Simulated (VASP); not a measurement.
# In (Pm-3m) in VASP: single point with r2SCAN

Aim: the single point of In with r2SCAN.

Program: VASP 6.6.1. These are calculated values, not measurements. Logs are shortened: lines on timing, memory, paths and dates and some standing lists are left out, and cuts for length are marked.

**1. The cell of the first run**

It takes space group Pm-3m (No. 221, cubic). Conventional cell: a = 3.039 Å, b = 3.039 Å, c = 3.039 Å, α = 90.00°, β = 90.00°, γ = 90.00°. Within 4.0 Å of In (site symmetry m-3m) lie 6 In at 3.04 Å.

This isn't the form of In at room conditions, which is tetragonal.

**2. Single point, r2SCAN**

POSCAR reads:

```
In
1.0
    3.0394248533      0.0000000000      0.0000000000
    0.0000000000      3.0394248533      0.0000000000
    0.0000000000      0.0000000000      3.0394248533
In
1
Direct
    0.0000000000      0.0000000000      0.0000000000
```

INCAR.step1 reads:

```
SYSTEM = In
PREC = Accurate ; ENCUT = 550
ISMEAR = 0 ; SIGMA = 0.1
LREAL = .FALSE. ; LASPH = .TRUE.
NELM = 120 ; NBANDS = 12
GGA = PE ; ALGO = Normal
EDIFF = 1E-5 ; LWAVE = .TRUE.
LCHARG = .FALSE. ; GGA_COMPAT = .FALSE.
```

INCAR.step2 reads:

```
SYSTEM = In
PREC = Accurate ; ENCUT = 550
EDIFF = 1E-6 ; ISMEAR = 0
SIGMA = 0.1 ; LREAL = .FALSE.
LASPH = .TRUE. ; NELM = 120
ALGO = Normal ; ISIF = 2
LWAVE = .FALSE. ; LCHARG = .FALSE.
METAGGA = R2SCAN ; LMIXTAU = .TRUE.
NBANDS = 12 ; ISTART = 1
GGA_COMPAT = .FALSE.
```

KPOINTS reads:

```
Automatic mesh
0
G
  14 14 14
  0 0 0
```

Potentials or basis: VASP PAW PBE potentials, release 64 (In_d).

The run is started by

```bash
cat potpaw_PBE.64/In_d/POTCAR > POTCAR
cp INCAR.step1 INCAR
mpirun -np 1 vasp_std > vasp.out
cp INCAR.step2 INCAR
mpirun -np 1 vasp_std > vasp.out
```

OUTCAR:

```text
SYSTEM = In
   PREC = Accurate
   ENCUT = 550
   EDIFF = 1E-6
   ISMEAR = 0
   LREAL = .FALSE.
   LASPH = .TRUE.
   NELM = 120
   ISIF = 2
   METAGGA = R2SCAN
   ISTART = 1

 ion  position               nearest neighbor table
   1  0.000  0.000  0.000-

  LATTYP: Found a simple cubic cell.
 ALAT       =     3.0394248533

  Lattice vectors:

 A1 = (   3.0394248533,   0.0000000000,   0.0000000000)
 A2 = (   0.0000000000,   3.0394248533,   0.0000000000)
 A3 = (   0.0000000000,   0.0000000000,   3.0394248533)

Analysis of symmetry for initial positions (statically):
=====================================================================
 Subroutine PRICEL returns:
 Original cell was already a primitive cell.

 Routine SETGRP: Setting up the symmetry group for a
 simple cubic supercell.

 Subroutine GETGRP returns: Found 48 space group operations
 (whereof 48 operations were pure point group operations)
 out of a pool of 48 trial point group operations.

The static configuration has the point symmetry O_h .

Analysis of symmetry for dynamics (positions and initial velocities):
=====================================================================
 Subroutine PRICEL returns:
 Original cell was already a primitive cell.

 Routine SETGRP: Setting up the symmetry group for a
 simple cubic supercell.

 Subroutine GETGRP returns: Found 48 space group operations
 (whereof 48 operations were pure point group operations)
 out of a pool of 48 trial point group operations.

The dynamic configuration has the point symmetry O_h .

 Subroutine INISYM returns: Found 48 space group operations
 (whereof 48 operations are pure point group operations),
 and found     1 'primitive' translations

----------------------------------------------------------------------------------------

                                     Primitive cell

  volume of cell :      28.0785

  direct lattice vectors                    reciprocal lattice vectors
     3.039424853  0.000000000  0.000000000     0.329009615  0.000000000  0.000000000
     0.000000000  3.039424853  0.000000000     0.000000000  0.329009615  0.000000000
     0.000000000  0.000000000  3.039424853     0.000000000  0.000000000  0.329009615

  length of vectors
     3.039424853  3.039424853  3.039424853     0.329009615  0.329009615  0.329009615

  position of ions in fractional coordinates (direct lattice)
     0.000000000  0.000000000  0.000000000

  ion indices of the primitive-cell ions
   primitive index   ion index
                 1           1

----------------------------------------------------------------------------------------

 KPOINTS: Automatic mesh

Automatic generation of k-mesh.
 Grid dimensions read from file:
 generate k-points for:   14   14   14

 Generating k-lattice:

  Cartesian coordinates                     Fractional coordinates (reciprocal lattice)
     0.023500687  0.000000000  0.000000000     0.071428571  0.000000000  0.000000000
     0.000000000  0.023500687  0.000000000     0.000000000  0.071428571  0.000000000
     0.000000000  0.000000000  0.023500687     0.000000000  0.000000000  0.071428571

  Length of vectors
     0.023500687  0.023500687  0.023500687

  Shift w.r.t. Gamma in fractional coordinates (k-lattice)
     0.000000000  0.000000000  0.000000000

 Subroutine IBZKPT returns following result:
 ===========================================

 Found    120 irreducible k-points:

 Following reciprocal coordinates:
            Coordinates               Weight
  0.000000  0.000000  0.000000      1.000000
  0.071429  0.000000  0.000000      6.000000
  0.142857  0.000000  0.000000      6.000000
  0.214286  0.000000  0.000000      6.000000
  0.285714  0.000000  0.000000      6.000000
  0.357143  0.000000  0.000000      6.000000
[... 16 lines left out ...]
  0.285714  0.214286  0.000000     24.000000
  0.357143  0.214286  0.000000     24.000000
 [... further k-points ...]
   k-points           NKPTS =    120   k-points in BZ     NKDIM =    120   number of bands    NBANDS=     12
   number of dos      NEDOS =    301   number of ions     NIONS =      1
   total plane-waves  NPLWV =  13824
   dimension x,y,z NGX =    24 NGY =   24 NGZ =   24
   dimension x,y,z NGXF=    48 NGYF=   48 NGZF=   48
   ions per type =               1
   NGX,Y,Z   is equivalent  to a cutoff of  13.13, 13.13, 13.13 a.u.
   NGXF,Y,Z  is equivalent  to a cutoff of  26.25, 26.25, 26.25 a.u.
 SYSTEM =  In
   PREC   = accura    normal or accurate (medium, high low for compatibility)
   ISTART =      1    job   : 0-new  1-cont  2-samecut
   ICHARG =      0    charge: 1-file 2-atom 10-const
   ISPIN  =      1    spin polarized calculation?
   LNONCOLLINEAR =      F non collinear calculations
   LSORBIT =      F    spin-orbit coupling
   LASPH  =      T    aspherical Exc in radial PAW
   ENCUT  =  550.0 eV  40.42 Ry    6.36 a.u.   5.81  5.81  5.81*2*pi/ulx,y,z
   NELM   =    120;   NELMIN=  2; NELMDL=  0     # of ELM steps
   EDIFF  = 0.1E-05   stopping-criterion for ELM
   LREAL  =      F    real-space projection
   EDIFFG = 0.1E-04   stopping-criterion for IOM
   NSW    =      0    number of steps for IOM
   IBRION =     -1    ionic relax: 0-MD 1-quasi-New 2-CG
   NFREE  =      0    steps in history (QN), initial steepest desc. (CG)
   ISIF   =      2    stress and relaxation
   ISYM   =      2    0-nonsym 1-usesym 2-fastsym
   POTIM  = 0.5000    time-step for ionic-motion
   TEBEG  =    0.0;   TEEND  =   0.0 temperature during run
   PSTRESS=    0.0 pullay stress
   NELECT =      13.0000    total number of electrons
   NUPDOWN=      -1.0000    fix difference up-down
   EMIN   =  10.00;   EMAX   =-10.00  energy-range for DOS
   EFERMI =   0.00;   METHOD = LEGACY
   ISMEAR =     0;   SIGMA  =   0.10  broadening in eV -4-tet -1-fermi 0-gaus
   EFERMI_NEDOS =   21; number of points for ismear=-14 and -15
   IALGO  =     38    algorithm
   IMIX   =      4    mixing-type and parameters
     AMIX     =   0.40;   BMIX     =  1.00
     AMIX_MAG =   1.60;   BMIX_MAG =  1.00
  volume/ion in A,a.u.               =      28.08       189.48
  Fermi-wavevector in a.u.,A,eV,Ry     =   1.266479  2.393298 21.823312  1.603968
  Thomas-Fermi vector in A             =   2.399677
   LORBIT       =      0    0 simple, 1 ext, 2 COOP (PROOUT), +10 PAW based schemes
   METAGGA = R2SCAN    functional components
   LHFCALC =     F    Hartree Fock is set to
   AEXX    =    0.0000 exact exchange contribution
   IVDW    =     0    specifies the selected vdW correction
   LEPSILON=     F    determine dielectric tensor
   LRPA    =     F    only Hartree local field effects (RPA)
 non-spin polarized calculation
 Gauss-broadening in eV      SIGMA  =   0.10
  energy-cutoff  :      550.00
  volume of cell :       28.08
 maximum number of plane-waves:       844
 NGX is ok and might be reduce to    24

 number of electron      13.0000003 magnetization

 Free energy of the ion-electron system (eV)
  ---------------------------------------------------
  ext. energy  EPLUGINS =         0.00000000
  ---------------------------------------------------
  free energy    TOTEN  =       -22.53259877 eV

  energy without entropy =      -22.52974880  energy(sigma->0) =      -22.53117379

 E-fermi :   6.4863     XC(G=0): -10.5746

 val. band max:        6.4781327951   @ k =   0.4286   0.2857   0.2857
 cond. band min:       6.5317786315   @ k =   0.4286   0.3571   0.2143
 fundamental gap:      0.0536458364
 Fermi energy:         6.4862931253

 k-point     1 :       0.0000    0.0000    0.0000
  band No.  band energies     occupation
      1      -9.0715      2.00000
      2      -9.0715      2.00000
      3      -8.2816      2.00000
      4      -8.2816      2.00000
      5      -8.2816      2.00000
      6      -3.0353      2.00000
      7      14.2796      0.00000
      8      14.2796      0.00000
      9      14.2796      0.00000
     10      17.4798      0.00000
     11      17.4798      0.00000
     12      19.2652      0.00000

 k-point     2 :       0.0714    0.0000    0.0000
  band No.  band energies     occupation
      1      -9.0690      2.00000
      2      -9.0443      2.00000
      3      -8.2926      2.00000
      4      -8.2926      2.00000
      5      -8.2808      2.00000
      6      -2.9437      2.00000
      7      13.0660      0.00000
      8      14.3861      0.00000
      9      14.3861      0.00000
     10      17.5360      0.00000
     11      18.2234      0.00000
     12      19.9077      0.00000

 k-point     3 :       0.1429    0.0000    0.0000
  band No.  band energies     occupation
      1      -9.0619      2.00000
      2      -8.9685      2.00000
      3      -8.3229      2.00000
      4      -8.3229      2.00000
      5      -8.2782      2.00000
      6      -2.6671      2.00000
      7      11.0337      0.00000
      8      14.6999      0.00000
      9      14.6999      0.00000
     10      17.7053      0.00000
     11      18.6954      0.00000
     12      21.9810      0.00000
[... 286 lines left out ...]
 k-point    23 :       0.2857    0.2143    0.0000
  band No.  band energies     occupation
      1      -8.9175      2.00000
      2      -8.6067      2.00000
      3      -8.5315      2.00000
      4      -8.4048      2.00000
      5      -8.3525      2.00000
      6      -0.7267      2.00000
      7       7.7650      0.00000
      8      10.5364      0.00000
      9      16.8147      0.00000
     10      18.4108      0.00000
     11      19.4698      0.00000
     12      24.6469      0.00000

 k-point    24 :       0.3571    0.2143    0.0000
  band No.  band energies     occupation
      1      -8.9003      2.00000
      2      -8.5841      2.00000
      3      -8.4981      2.00000
      4      -8.4466      2.00000
      5      -8.3481      2.00000
      6       0.0979      2.00000
      7       6.0242      2.00000
      8      11.2387      0.00000
      9      16.9379      0.00000
     10      17.5821      0.00000
     11      19.9378      0.00000
     12      23.6964      0.00000

 [... further k-points ...]

------------------------ aborting loop because EDIFF is reached ----------------------------------------

  FORCE on cell =-STRESS in cart. coord.  units (eV):
  Direction    XX          YY          ZZ          XY          YZ          ZX
  --------------------------------------------------------------------------------------
  -------------------------------------------------------------------------------------
  Total        0.0185118      0.0185118      0.0185118      0.0000000     -0.0000000      0.0000000
  in kB        1.0562955      1.0562955      1.0562955      0.0000000     -0.0000000      0.0000000
  external PRESSURE =       1.0562955 kB  Pullay stress =       0.0000000 kB

 VOLUME and BASIS-vectors are now :
 -----------------------------------------------------------------------------
  energy-cutoff  :      550.00
  volume of cell :       28.08
      direct lattice vectors                 reciprocal lattice vectors
     3.039424853  0.000000000  0.000000000     0.329009615  0.000000000  0.000000000
     0.000000000  3.039424853  0.000000000     0.000000000  0.329009615  0.000000000
     0.000000000  0.000000000  3.039424853     0.000000000  0.000000000  0.329009615

 POSITION                                       TOTAL-FORCE (eV/Angst)
 -----------------------------------------------------------------------------------
      0.00000      0.00000      0.00000         0.000000      0.000000      0.000000
 -----------------------------------------------------------------------------------
    total drift:                                0.000000     -0.000000      0.000000

  FREE ENERGIE OF THE ION-ELECTRON SYSTEM (eV)
  ---------------------------------------------------
  free  energy   TOTEN  =       -22.5325987723 eV

  energy  without entropy=      -22.5297488044  energy(sigma->0) =      -22.53117379
```

It used 56 s of CPU time on 1 thread of Intel(R) Xeon(R) Processor (Emerald Rapids) (shared host).

What came out:

```
Free energy            : -22.5326 eV
Pressure               : 0.1 GPa
Band gap on the k mesh : zero (an odd number of electrons rules out a gap without spin polarisation)
```

Caveat: the PAW data sets were made with another functional, which shifts forces and pressure a little; spin-orbit coupling is left out, which moves the levels of the heavy elements.

The gap in the log of VASP goes by the Fermi energy; the results here count the filled bands.